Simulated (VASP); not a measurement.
# Al2InN3 (Imm2) in VASP: notebook, part 2 of 2

VASP 6.6.1.

## (4) Single point, PBE

This run uses another cell than the first one, of 12.20 Å³/atom.

INCAR

```
PREC = Accurate
ENCUT = 520
EDIFF = 1E-7
ISMEAR = 0
SIGMA = 0.01
LREAL = F
LASPH = T
NELM = 100
ALGO = Normal
ISIF = 2
LWAVE = F
LCHARG = T
GGA = PE
LELF = T
LVHAR = T
NBANDS = 26
```

KPOINTS

```
regular mesh
0
Gamma
  8 8 8
```

POSCAR

```
Al2InN3
1.0
   -1.6198940707      4.8974023081      2.3074928842
    1.6198940707     -4.8974023081      2.3074928842
    1.6198940707      4.8974023081     -2.3074928842
Al N In
2 3 1
Direct
    0.6716146606      1.0011716692      0.6704429914
    0.3307286779      0.0011716692      0.3295570086
    0.4578117915      0.2745205120      0.1832912795
    0.0912292325      0.2745205120      0.8167087205
    0.6957414195      0.1957414195      0.5000000000
    0.0028742180      0.0028742180      0.0000000000
```

Potentials or basis: VASP PAW PBE potentials, release 64 (Al, N, In_d).

On the command line:

```
cat potpaw_PBE.64/Al/POTCAR potpaw_PBE.64/N/POTCAR potpaw_PBE.64/In_d/POTCAR > POTCAR
mpirun -np 1 vasp_std > vasp.out
```

OUTCAR:

```text
PREC = Accurate
   ENCUT = 520
   EDIFF = 1E-7
   ISMEAR = 0
   LREAL = F
   LASPH = T
   NELM = 100
   ISIF = 2
   GGA = PE

 ion  position               nearest neighbor table
   1  0.672  0.001  0.670-   5 1.90   4 1.91   3 1.93   3 1.93   2 3.22   2 3.22   2 3.22   2 3.22
                             6 3.23   6 3.27   6 3.27   6 3.28   6 3.28   2 3.34
   2  0.331  0.001  0.330-   5 1.90   3 1.91   4 1.93   4 1.93   1 3.22   1 3.22   1 3.22   1 3.22
                             6 3.23   6 3.27   6 3.27   6 3.28   6 3.28   1 3.34
   3  0.458  0.275  0.183-   2 1.91   1 1.93   1 1.93   6 2.19
   4  0.091  0.275  0.817-   1 1.91   2 1.93   2 1.93   6 2.19
   5  0.696  0.196  0.500-   2 1.90   1 1.90   6 2.15   6 2.15
   6  0.003  0.003  0.000-   5 2.15   5 2.15   3 2.19   4 2.19   1 3.23   2 3.23   2 3.27   2 3.27
                             1 3.27   1 3.27   2 3.28   2 3.28   1 3.28   1 3.28

  LATTYP: Found a body centered orthorhombic cell.
 ALAT       =     3.2397881414
 B/A-ratio  =     1.4244714676
 C/A-ratio  =     3.0232855325

  Lattice vectors:

 A1 = (   1.6198940707,  -4.8974023081,  -2.3074928842)
 A2 = (  -1.6198940707,  -4.8974023081,   2.3074928842)
 A3 = (  -1.6198940707,   4.8974023081,  -2.3074928842)

Analysis of symmetry for initial positions (statically):
=====================================================================
 Subroutine PRICEL returns:
 Original cell was already a primitive cell.

 Routine SETGRP: Setting up the symmetry group for a
 body centered orthorhombic supercell.

 Subroutine GETGRP returns: Found  4 space group operations
 (whereof  4 operations were pure point group operations)
 out of a pool of  8 trial point group operations.

The static configuration has the point symmetry C_2v.

Analysis of symmetry for dynamics (positions and initial velocities):
=====================================================================
 Subroutine PRICEL returns:
 Original cell was already a primitive cell.

 Routine SETGRP: Setting up the symmetry group for a
 body centered orthorhombic supercell.

 Subroutine GETGRP returns: Found  4 space group operations
 (whereof  4 operations were pure point group operations)
 out of a pool of  8 trial point group operations.

The dynamic configuration has the point symmetry C_2v.

 Subroutine INISYM returns: Found  4 space group operations
 (whereof  4 operations are pure point group operations),
 and found     1 'primitive' translations

----------------------------------------------------------------------------------------

                                     Primitive cell

  volume of cell :      73.2239

  direct lattice vectors                    reciprocal lattice vectors
    -1.619894071  4.897402308  2.307492884     0.000000000  0.102094941  0.216685392
     1.619894071 -4.897402308  2.307492884     0.308662158  0.000000000  0.216685392
     1.619894071  4.897402308 -2.307492884     0.308662158  0.102094941  0.000000000

  length of vectors
     5.650940592  5.650940592  5.650940592     0.239532745  0.377127150  0.325108759

  position of ions in fractional coordinates (direct lattice)
     0.671614661  0.001171669  0.670442991
     0.330728678  0.001171669  0.329557009
     0.457811791  0.274520512  0.183291279
[... 42 lines left out ...]
  0.125000  0.000000 -0.000000      4.000000
  0.250000  0.000000 -0.000000      4.000000
  0.375000  0.000000 -0.000000      4.000000
  0.500000  0.000000 -0.000000      2.000000
  0.000000  0.125000 -0.000000      4.000000
[... 16 lines left out ...]
  0.125000  0.375000 -0.000000      8.000000
  0.250000  0.375000 -0.000000      8.000000
 [... further k-points ...]
   k-points           NKPTS =     95   k-points in BZ     NKDIM =     95   number of bands    NBANDS=     26
   number of dos      NEDOS =    301   number of ions     NIONS =      6
   total plane-waves  NPLWV =  74088
   dimension x,y,z NGX =    42 NGY =   42 NGZ =   42
   dimension x,y,z NGXF=    84 NGYF=   84 NGZF=   84
   ions per type =               2   3   1
   NGX,Y,Z   is equivalent  to a cutoff of  12.36, 12.36, 12.36 a.u.
   NGXF,Y,Z  is equivalent  to a cutoff of  24.71, 24.71, 24.71 a.u.
 SYSTEM =  unknown system
   PREC   = accura    normal or accurate (medium, high low for compatibility)
   ISTART =      0    job   : 0-new  1-cont  2-samecut
   ICHARG =      2    charge: 1-file 2-atom 10-const
   ISPIN  =      1    spin polarized calculation?
   LNONCOLLINEAR =      F non collinear calculations
   LSORBIT =      F    spin-orbit coupling
   LASPH  =      T    aspherical Exc in radial PAW
   ENCUT  =  520.0 eV  38.22 Ry    6.18 a.u.  10.51 10.51 10.51*2*pi/ulx,y,z
   NELM   =    100;   NELMIN=  2; NELMDL= -5     # of ELM steps
   EDIFF  = 0.1E-06   stopping-criterion for ELM
   LREAL  =      F    real-space projection
   EDIFFG = 0.1E-05   stopping-criterion for IOM
   NSW    =      0    number of steps for IOM
   IBRION =     -1    ionic relax: 0-MD 1-quasi-New 2-CG
   NFREE  =      0    steps in history (QN), initial steepest desc. (CG)
   ISIF   =      2    stress and relaxation
   ISYM   =      2    0-nonsym 1-usesym 2-fastsym
   POTIM  = 0.5000    time-step for ionic-motion
   TEBEG  =    0.0;   TEEND  =   0.0 temperature during run
   PSTRESS=    0.0 pullay stress
   NELECT =      34.0000    total number of electrons
   NUPDOWN=      -1.0000    fix difference up-down
   EMIN   =  10.00;   EMAX   =-10.00  energy-range for DOS
   EFERMI =   0.00;   METHOD = LEGACY
   ISMEAR =     0;   SIGMA  =   0.01  broadening in eV -4-tet -1-fermi 0-gaus
   EFERMI_NEDOS =   21; number of points for ismear=-14 and -15
   IALGO  =     38    algorithm
   IMIX   =      4    mixing-type and parameters
     AMIX     =   0.40;   BMIX     =  1.00
     AMIX_MAG =   1.60;   BMIX_MAG =  1.00
  volume/ion in A,a.u.               =      12.20        82.36
  Fermi-wavevector in a.u.,A,eV,Ry     =   1.267701  2.395608 21.865463  1.607066
  Thomas-Fermi vector in A             =   2.400835
   LORBIT       =      0    0 simple, 1 ext, 2 COOP (PROOUT), +10 PAW based schemes
   GGA     = PE    functional components
   LHFCALC =     F    Hartree Fock is set to
   AEXX    =    0.0000 exact exchange contribution
   IVDW    =     0    specifies the selected vdW correction
   LEPSILON=     F    determine dielectric tensor
   LRPA    =     F    only Hartree local field effects (RPA)
 non-spin polarized calculation
 Gauss-broadening in eV      SIGMA  =   0.01
  energy-cutoff  :      520.00
  volume of cell :       73.22
 maximum number of plane-waves:      1990
 NGX is ok and might be reduce to    42
   NGX = 21   NGY = 21   NGZ = 21

 number of electron      34.0000000 magnetization

 Free energy of the ion-electron system (eV)
  ---------------------------------------------------
  ext. energy  EPLUGINS =         0.00000000
  ---------------------------------------------------
  free energy    TOTEN  =       -40.19811807 eV

  energy without entropy =      -40.19811807  energy(sigma->0) =      -40.19811807

 E-fermi :   6.4872     XC(G=0): -10.8501

 val. band max:        6.3768529678   @ k =   0.5000   0.5000   0.5000
 cond. band min:       8.0127506740   @ k =   0.0000   0.0000   0.0000
 fundamental gap:      1.6358977062
 Fermi energy:         6.4871526563

 k-point     1 :       0.0000    0.0000    0.0000
  band No.  band energies     occupation
      1      -8.6010      2.00000
      2      -7.8153      2.00000
      3      -7.5016      2.00000
      4      -6.7533      2.00000
      5      -6.7228      2.00000
      6      -6.5950      2.00000
[... 685 lines left out ...]
     25      16.4436      0.00000
     26      16.8546      0.00000

 [... further k-points ...]

------------------------ aborting loop because EDIFF is reached ----------------------------------------

  FORCE on cell =-STRESS in cart. coord.  units (eV):
  Direction    XX          YY          ZZ          XY          YZ          ZX
  --------------------------------------------------------------------------------------
  -------------------------------------------------------------------------------------
  Total       -0.0440548     -0.0436271     -0.0206985      0.0000000      0.0000000      0.0000000
  in kB       -0.9639427     -0.9545839     -0.4528941      0.0000000      0.0000000      0.0000000
  external PRESSURE =      -0.7904736 kB  Pullay stress =       0.0000000 kB

 VOLUME and BASIS-vectors are now :
 -----------------------------------------------------------------------------
  energy-cutoff  :      520.00
  volume of cell :       73.22
      direct lattice vectors                 reciprocal lattice vectors
    -1.619894071  4.897402308  2.307492884     0.000000000  0.102094941  0.216685392
     1.619894071 -4.897402308  2.307492884     0.308662158  0.000000000  0.216685392
     1.619894071  4.897402308 -2.307492884     0.308662158  0.102094941  0.000000000

 POSITION                                       TOTAL-FORCE (eV/Angst)
 -----------------------------------------------------------------------------------
      0.00000      6.56686      0.00541        -0.000000     -0.004468      0.003498
     -0.00000      3.22795      0.00541        -0.000000      0.004468      0.003498
      0.00000      1.79530      1.26691         0.000000      0.020255      0.013674
      1.61989      3.10210     -1.04058         0.000000     -0.020255      0.013674
      0.00000      4.89740      0.90334        -0.000000     -0.000000     -0.037502
      0.00000      0.00000      0.01326        -0.000000     -0.000000      0.003158
 -----------------------------------------------------------------------------------
    total drift:                                0.000000      0.000000     -0.000661

  FREE ENERGIE OF THE ION-ELECTRON SYSTEM (eV)
  ---------------------------------------------------
  free  energy   TOTEN  =       -40.1981180658 eV

  energy  without entropy=      -40.1981180658  energy(sigma->0) =      -40.19811807
```

OSZICAR:

```text
N       E                     dE             d eps       ncg     rms          rms(c)
DAV:   1     0.279840993214E+03    0.27984E+03   -0.15485E+04  4976   0.145E+03
DAV:   2    -0.104969314983E+02   -0.29034E+03   -0.26565E+03  5398   0.376E+02
DAV:   3    -0.459882626885E+02   -0.35491E+02   -0.34736E+02  5846   0.128E+02
DAV:   4    -0.475069288799E+02   -0.15187E+01   -0.15096E+01  6640   0.280E+01
DAV:   5    -0.475619206098E+02   -0.54992E-01   -0.54932E-01  7196   0.526E+00    0.158E+01
DAV:   6    -0.401253653374E+02    0.74366E+01   -0.21852E+01  8000   0.535E+01    0.104E+01
DAV:   7    -0.402516525517E+02   -0.12629E+00   -0.21392E+00  5748   0.947E+00    0.366E+00
DAV:   8    -0.402101548064E+02    0.41498E-01   -0.94215E-02  7250   0.296E+00    0.210E+00
DAV:   9    -0.401972807230E+02    0.12874E-01   -0.30388E-02  7908   0.288E+00    0.267E-01
DAV:  10    -0.401977826153E+02   -0.50189E-03   -0.54164E-03  6426   0.652E-01    0.272E-01
DAV:  11    -0.401980483223E+02   -0.26571E-03   -0.68023E-04  7566   0.274E-01    0.140E-01
DAV:  12    -0.401981142134E+02   -0.65891E-04   -0.13871E-04  6368   0.106E-01    0.406E-02
DAV:  13    -0.401981175765E+02   -0.33631E-05   -0.15494E-05  6494   0.382E-02    0.973E-03
DAV:  14    -0.401981179480E+02   -0.37152E-06   -0.38072E-06  6228   0.133E-02    0.433E-03
DAV:  15    -0.401981180674E+02   -0.11933E-06   -0.42129E-07  6282   0.740E-03    0.257E-03
DAV:  16    -0.401981180658E+02    0.15398E-08   -0.46704E-08  3532   0.232E-03
   1 F= -.40198118E+02 E0= -.40198118E+02  d E =-.160619E-57
```

Run time: 2.7 min. Hardware: 1 thread of Intel Xeon 6975P-C (Granite Rapids), shared host; peak memory 0.35 GiB.

Results:

- Free energy: -40.1981 eV
- Pressure: -0.1 GPa
- Largest force: 0.038 eV/Å
- Band gap on the k mesh: 1.64 eV (least direct gap 1.70 eV)

Forces on the atoms (eV/Å):
```
Al   0.000 -0.004  0.003
Al   0.000  0.004  0.003
N    0.000  0.020  0.014
N    0.000 -0.020  0.014
N    0.000  0.000 -0.038
In   0.000  0.000  0.003
```

Caveat: spin-orbit coupling is left out, which moves the levels of the heavy elements.

## (5) Single point, PBE (12.57 Å³/atom)

This run uses another cell than the first one, of 12.57 Å³/atom.

INCAR

```
SYSTEM = Al2InN3
PREC     = Accurate       ! precision mode
ENCUT    = 520            ! plane-wave cutoff, eV
EDIFF    = 1E-7           ! SCF threshold, eV
ISMEAR   = 0              ! smearing method
SIGMA    = 0.01           ! smearing width, eV
LREAL    = .False.        ! projectors in reciprocal space
LASPH    = .True.         ! aspherical terms in the spheres
NELM     = 60             ! most SCF steps
ALGO     = Normal         ! electronic algorithm
ISIF     = 2              ! what is computed and relaxed
LWAVE    = .False.        ! write WAVECAR
LCHARG   = .False.        ! write CHGCAR
GGA      = PE             ! functional
NBANDS   = 26             ! bands
```

KPOINTS

```
Automatic mesh
0
Gamma
  8 8 8
  0 0 0
```

Changes to POSCAR since step 4:

```diff
@@ -2,5 +2,5 @@
 1.0
-   -1.6198940707      4.8974023081      2.3074928842
-    1.6198940707     -4.8974023081      2.3074928842
-    1.6198940707      4.8974023081     -2.3074928842
+   -1.6359336690      4.9458945936      2.3303408343
+    1.6359336690     -4.9458945936      2.3303408343
+    1.6359336690      4.9458945936     -2.3303408343
 Al N In
```

On the command line:

```
cat potpaw_PBE.64/Al/POTCAR potpaw_PBE.64/N/POTCAR potpaw_PBE.64/In_d/POTCAR > POTCAR
mpirun -np 1 vasp_std > vasp.out
```

Wall time 2.5 min (1 thread of Intel Xeon 6975P-C (Granite Rapids), shared host); peak memory 0.36 GiB.

The run converged. Its results:

- Free energy: -40.1656 eV
- Pressure: -4.7 GPa
- Largest force: 0.062 eV/Å
- Band gap on the k mesh: 1.49 eV (least direct gap 1.55 eV)

Forces on the atoms (eV/Å):
```
Al   0.000 -0.013  0.035
Al   0.000  0.013  0.035
N    0.000  0.025 -0.004
N    0.000 -0.025 -0.004
N    0.000  0.000  0.001
In   0.000  0.000 -0.062
```

Stress tensor (GPa, compression positive):
```
-4.69  0.00  0.00
 0.00 -4.82  0.00
 0.00  0.00 -4.71
```

Levels at points of the mesh, in eV from the valence-band top:
```
           k point  band 14  band 15  band 16  band 17  band 18  band 19  band 20  band 21
(0.00, 0.00, 0.00)    -1.27    -0.46    -0.36    -0.06     1.49     4.95     5.97     7.56
(0.50, 0.00, 0.00)    -1.40    -1.36    -0.64    -0.23     3.77     4.87     5.74     7.23
(0.00, 0.50, 0.00)    -2.07    -1.91    -0.80    -0.79     4.31     5.65     5.75     6.91
(0.50, 0.50, 0.00)    -2.18    -2.18    -1.41    -1.41     2.82     4.93     5.08     6.55
(0.50, 0.50, 0.50)    -1.87    -1.14    -0.84     0.00     2.88     4.21     4.77     7.43
```

Caveat: the cell stands under tension; spin-orbit coupling is left out, which moves the levels of the heavy elements. A k mesh can miss the band edges.

## (6) Single point, PBE (12.94 Å³/atom)

This run uses another cell than the first one, of 12.94 Å³/atom.

INCAR

```
PREC = Accurate
ENCUT = 520
EDIFF = 1E-7
ISMEAR = 0
SIGMA = 0.01
LREAL = False
LASPH = True
NELM = 80
ALGO = Normal
ISIF = 2
LWAVE = False
LCHARG = True
GGA = PE
LELF = True
LVHAR = True
NBANDS = 26
```

KPOINTS

```
regular mesh
0
Gamma
  8 8 8
```

Changes to POSCAR since step 5:

```diff
@@ -2,5 +2,5 @@
 1.0
-   -1.6359336690      4.9458945936      2.3303408343
-    1.6359336690     -4.9458945936      2.3303408343
-    1.6359336690      4.9458945936     -2.3303408343
+   -1.6516647655      4.9934541899      2.3527493324
+    1.6516647655     -4.9934541899      2.3527493324
+    1.6516647655      4.9934541899     -2.3527493324
 Al N In
```

Potentials or basis: VASP PAW PBE potentials, release 64 (Al, N, In_d).

On the command line:

```
cat potpaw_PBE.64/Al/POTCAR potpaw_PBE.64/N/POTCAR potpaw_PBE.64/In_d/POTCAR > POTCAR
mpirun -np 1 vasp_std > vasp.out
```

Run time: 3 min. Hardware: 1 thread of Intel Xeon 6975P-C (Granite Rapids), shared host; peak memory 0.43 GiB.

The run converged. Its results:

| Property | Result |
| --- | --- |
| Free energy | -40.0738 eV |
| Pressure | -8.7 GPa |
| Largest force | 0.119 eV/Å |
| Band gap on the k mesh | 1.34 eV (least direct gap 1.40 eV) |

Forces on the atoms (eV/Å):
```
Al   0.000 -0.021  0.063
Al   0.000  0.021  0.063
N    0.000  0.032 -0.019
N    0.000 -0.032 -0.019
N    0.000  0.000  0.031
In   0.000  0.000 -0.119
```

Stress tensor (GPa, compression positive):
```
-8.62  0.00  0.00
 0.00 -8.86  0.00
 0.00  0.00 -8.69
```

Levels at points of the mesh, in eV from the valence-band top:
```
           k point  band 15  band 16  band 17  band 18  band 19  band 20
(0.00, 0.00, 0.00)    -0.45    -0.36    -0.06     1.34     4.88     5.87
(0.50, 0.00, 0.00)    -1.33    -0.63    -0.23     3.63     4.73     5.55
(0.00, 0.50, 0.00)    -1.86    -0.78    -0.78     4.13     5.54     5.68
(0.50, 0.50, 0.00)    -2.12    -1.38    -1.37     2.80     4.77     5.00
(0.50, 0.50, 0.50)    -1.10    -0.82     0.00     2.81     4.10     4.61
```

Caveat: the cell stands under tension; spin-orbit coupling is left out, which moves the levels of the heavy elements.

## (7) Overview

| cell | gap on the mesh (eV) | pressure (GPa) | largest force (eV/Å) |
| --- | --- | --- | --- |
| a = 5.536 Å, angles 146.7, 59.9, 131.8°, 6 atoms | 1.95 | 11.7 | 0.16 |
| a = 5.594 Å, angles 146.7, 59.9, 131.8°, 6 atoms | 1.79 | 5.4 | 0.08 |
| a = 5.651 Å, angles 146.7, 59.9, 131.8°, 6 atoms | 1.64 | -0.1 | 0.04 |
| a = 5.707 Å, angles 146.7, 59.9, 131.8°, 6 atoms | 1.49 | -4.7 | 0.06 |
| a = 5.762 Å, angles 146.7, 59.9, 131.8°, 6 atoms | 1.34 | -8.7 | 0.12 |

Alike in all rows: task single point; level PBE; potentials or basis VASP PAW PBE potentials, release 64 (Al, N, In_d); no spin polarisation; k mesh 8 × 8 × 8; cutoff (eV) 520; smearing gaussian 0.01 eV.

Caveats: spin-orbit coupling is left out, which moves the levels of the heavy elements; the cell stands under pressure (at least some runs); the cell stands under tension (at least some runs).

Absolute energies hang on the potentials; compare differences alone.
